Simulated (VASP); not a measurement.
# LaN (P4/nmm) in VASP: single point with LDA

Aim: the single point of LaN with LDA.

All numbers are computed with VASP 6.6.1; they aren't measurements. Logs are shortened: lines on timing, memory, paths and dates and some standing lists are left out, and cuts for length are marked.

## (1) The cell of the first run

The structure is tetragonal, space group P4/nmm (No. 129). Conventional cell: a = 4.458 Å, b = 4.458 Å, c = 3.756 Å, α = 90.00°, β = 90.00°, γ = 90.00°. La (site symmetry 4mm) has 4 N at 2.44 Å within 3.2 Å. N (site symmetry -4m2) has 4 La at 2.44 Å and 4 N at 3.15 Å within 3.2 Å.

## (2) Single point, LDA

INCAR reads:

```
ALGO = Normal
EDIFF = 1E-6
ENCUT = 600
GGA_COMPAT = False
ISIF = 2
ISMEAR = 0
LASPH = True
LCHARG = True
LELF = True
LMAXMIX = 6
LREAL = False
LVHAR = True
LWAVE = False
NBANDS = 24
NELM = 200
PREC = Accurate
SIGMA = 0.01
```

KPOINTS reads:

```
k-points
0
Gamma
  4 4 4
```

POSCAR reads:

```
LaN
1.0
    4.4584850000      0.0000000000      0.0000000000
    0.0000000000      4.4584850000      0.0000000000
    0.0000000000      0.0000000000      3.7561090000
La N
2 2
Direct
    0.5000000000      0.0000000000      0.2614900000
    0.0000000000      0.5000000000      0.7385100000
    0.5000000000      0.5000000000      0.0000000000
    0.0000000000      0.0000000000      0.0000000000
```

Potentials or basis: VASP PAW LDA potentials, release 64 (La, N).

Command:

```bash
cat potpaw_LDA.64/La/POTCAR potpaw_LDA.64/N/POTCAR > POTCAR
mpirun -np 1 vasp_std > vasp.out
```

OUTCAR:

```text
EDIFF = 1E-6
   ENCUT = 600
   ISIF = 2
   ISMEAR = 0
   LASPH = True
   LREAL = False
   NELM = 200
   PREC = Accurate

 ion  position               nearest neighbor table
   1  0.500  0.000  0.261-   3 2.44   4 2.44   3 2.44   4 2.44   2 3.63   2 3.63   2 3.63   2 3.63

   2  0.000  0.500  0.739-   3 2.44   4 2.44   4 2.44   3 2.44   1 3.63   1 3.63   1 3.63   1 3.63

   3  0.500  0.500  0.000-   1 2.44   2 2.44   1 2.44   2 2.44
   4  0.000  0.000  0.000-   1 2.44   2 2.44   2 2.44   1 2.44

  LATTYP: Found a simple tetragonal cell.
 ALAT       =     4.4584850000
 C/A-ratio  =     0.8424630788

  Lattice vectors:

 A1 = (   4.4584850000,   0.0000000000,   0.0000000000)
 A2 = (   0.0000000000,   4.4584850000,   0.0000000000)
 A3 = (   0.0000000000,   0.0000000000,   3.7561090000)

Analysis of symmetry for initial positions (statically):
=====================================================================
 Subroutine PRICEL returns:
 Original cell was already a primitive cell.

 Routine SETGRP: Setting up the symmetry group for a
 simple tetragonal supercell.

 Subroutine GETGRP returns: Found 16 space group operations
 (whereof  8 operations were pure point group operations)
 out of a pool of 16 trial point group operations.

The static configuration has the point symmetry D_2d.
 The point group associated with its full space group is D_4h.

Analysis of symmetry for dynamics (positions and initial velocities):
=====================================================================
 Subroutine PRICEL returns:
 Original cell was already a primitive cell.

 Routine SETGRP: Setting up the symmetry group for a
 simple tetragonal supercell.

 Subroutine GETGRP returns: Found 16 space group operations
 (whereof  8 operations were pure point group operations)
 out of a pool of 16 trial point group operations.

The dynamic configuration has the point symmetry D_2d.
 The point group associated with its full space group is D_4h.

 Subroutine INISYM returns: Found 16 space group operations
 (whereof  8 operations are pure point group operations),
 and found     1 'primitive' translations

----------------------------------------------------------------------------------------

[... 85 lines left out ...]
   LSORBIT =      F    spin-orbit coupling
   LASPH  =      T    aspherical Exc in radial PAW
   ENCUT  =  600.0 eV  44.10 Ry    6.64 a.u.   8.90  8.90  7.50*2*pi/ulx,y,z
   NELM   =    200;   NELMIN=  2; NELMDL= -5     # of ELM steps
   EDIFF  = 0.1E-05   stopping-criterion for ELM
   LREAL  =      F    real-space projection
   EDIFFG = 0.1E-04   stopping-criterion for IOM
   NSW    =      0    number of steps for IOM
   IBRION =     -1    ionic relax: 0-MD 1-quasi-New 2-CG
   NFREE  =      0    steps in history (QN), initial steepest desc. (CG)
   ISIF   =      2    stress and relaxation
   ISYM   =      2    0-nonsym 1-usesym 2-fastsym
   POTIM  = 0.5000    time-step for ionic-motion
   TEBEG  =    0.0;   TEEND  =   0.0 temperature during run
   PSTRESS=    0.0 pullay stress
   NELECT =      32.0000    total number of electrons
   NUPDOWN=      -1.0000    fix difference up-down
   EMIN   =  10.00;   EMAX   =-10.00  energy-range for DOS
   EFERMI =   0.00;   METHOD = LEGACY
   ISMEAR =     0;   SIGMA  =   0.01  broadening in eV -4-tet -1-fermi 0-gaus
   EFERMI_NEDOS =   21; number of points for ismear=-14 and -15
   IALGO  =     38    algorithm
   IMIX   =      4    mixing-type and parameters
     AMIX     =   0.40;   BMIX     =  1.00
     AMIX_MAG =   1.60;   BMIX_MAG =  1.00
  volume/ion in A,a.u.               =      18.67       125.96
  Fermi-wavevector in a.u.,A,eV,Ry     =   1.234300  2.332488 20.728412  1.523495
  Thomas-Fermi vector in A             =   2.368995
   LORBIT       =      0    0 simple, 1 ext, 2 COOP (PROOUT), +10 PAW based schemes
   GGA     = CA    functional components
   LHFCALC =     F    Hartree Fock is set to
   AEXX    =    0.0000 exact exchange contribution
   IVDW    =     0    specifies the selected vdW correction
   LEPSILON=     F    determine dielectric tensor
   LRPA    =     F    only Hartree local field effects (RPA)
 non-spin polarized calculation
 Gauss-broadening in eV      SIGMA  =   0.01
  energy-cutoff  :      600.00
  volume of cell :       74.66
 maximum number of plane-waves:      2516
 NGX is ok and might be reduce to    36

 number of electron      32.0000005 magnetization

 Free energy of the ion-electron system (eV)
  ---------------------------------------------------
  ext. energy  EPLUGINS =         0.00000000
  ---------------------------------------------------
  free energy    TOTEN  =       -34.55954552 eV

  energy without entropy =      -34.55954552  energy(sigma->0) =      -34.55954552

 E-fermi :   7.9135     XC(G=0): -10.8852

 val. band max:        7.7911386028   @ k =   0.2500   0.2500   0.0000
 cond. band min:       9.4149942797   @ k =   0.0000   0.0000   0.0000
 fundamental gap:      1.6238556769
 Fermi energy:         7.9135314934

 k-point     1 :       0.0000    0.0000    0.0000
  band No.  band energies     occupation
      1     -23.3720      2.00000
      2     -22.9630      2.00000
      3      -7.7338      2.00000
      4      -7.7338      2.00000
      5      -7.5685      2.00000
      6      -6.5110      2.00000
[... 475 lines left out ...]
     23      11.2444      0.00000
     24      11.2444      0.00000

------------------------ aborting loop because EDIFF is reached ----------------------------------------

  FORCE on cell =-STRESS in cart. coord.  units (eV):
  Direction    XX          YY          ZZ          XY          YZ          ZX
  --------------------------------------------------------------------------------------
  -------------------------------------------------------------------------------------
  Total       -3.4940505     -3.4940505     -2.4883356      0.0000000     -0.0000000      0.0000000
  in kB      -74.9768101    -74.9768101    -53.3957543      0.0000000     -0.0000000      0.0000000
  external PRESSURE =     -67.7831248 kB  Pullay stress =       0.0000000 kB

 VOLUME and BASIS-vectors are now :
 -----------------------------------------------------------------------------
  energy-cutoff  :      600.00
  volume of cell :       74.66
      direct lattice vectors                 reciprocal lattice vectors
     4.458485000  0.000000000  0.000000000     0.224291435  0.000000000  0.000000000
     0.000000000  4.458485000  0.000000000     0.000000000  0.224291435  0.000000000
     0.000000000  0.000000000  3.756109000     0.000000000  0.000000000  0.266232955

 POSITION                                       TOTAL-FORCE (eV/Angst)
 -----------------------------------------------------------------------------------
      2.22924      0.00000      0.98218         0.000000      0.000000     -0.223333
      0.00000      2.22924      2.77392        -0.000000     -0.000000      0.223333
      2.22924      2.22924      0.00000         0.000000     -0.000000      0.000000
      0.00000      0.00000      0.00000         0.000000      0.000000      0.000000
 -----------------------------------------------------------------------------------
    total drift:                                0.000000      0.000000      0.000000

  FREE ENERGIE OF THE ION-ELECTRON SYSTEM (eV)
  ---------------------------------------------------
  free  energy   TOTEN  =       -34.5595455236 eV

  energy  without entropy=      -34.5595455236  energy(sigma->0) =      -34.55954552
```

It took 58 s on 1 thread of Intel Xeon (Emerald Rapids), shared host; peak memory 0.19 GiB.

What came out:

```
Free energy            : -34.5595 eV
Pressure               : -6.8 GPa
Largest force          : 0.223 eV/Å
Band gap on the k mesh : 1.62 eV (least direct gap 1.90 eV)
```

Forces on the atoms (eV/Å):
```
La   0.000  0.000 -0.223
La   0.000  0.000  0.223
N    0.000  0.000  0.000
N    0.000  0.000  0.000
```

Stress tensor (GPa, compression positive):
```
-7.50  0.00  0.00
 0.00 -7.50  0.00
 0.00  0.00 -5.34
```

Levels at points of the mesh, in eV from the valence-band top:
```tsv
k point	band 13	band 14	band 15	band 16	band 17	band 18	band 19	band 20
(0.00, 0.00, 0.00)	-1.17	-1.11	-0.27	-0.27	1.62	1.67	2.49	3.23
(0.50, 0.00, 0.00)	-1.12	-1.12	-1.00	-1.00	1.78	1.78	2.66	2.66
(0.50, 0.50, 0.00)	-1.40	-1.40	-0.58	-0.58	1.76	1.76	2.38	2.38
(0.00, 0.00, 0.50)	-1.94	-1.94	-1.31	-1.31	2.60	2.83	3.27	3.42
(0.50, 0.00, 0.50)	-1.96	-1.96	-1.28	-1.28	3.13	3.13	3.43	3.43
(0.50, 0.50, 0.50)	-1.23	-1.23	-1.20	-1.20	2.74	2.74	2.76	2.76
```

Caveat: the cell stands under tension; spin-orbit coupling is left out, which moves the levels of the heavy elements. A k mesh can miss the band edges.
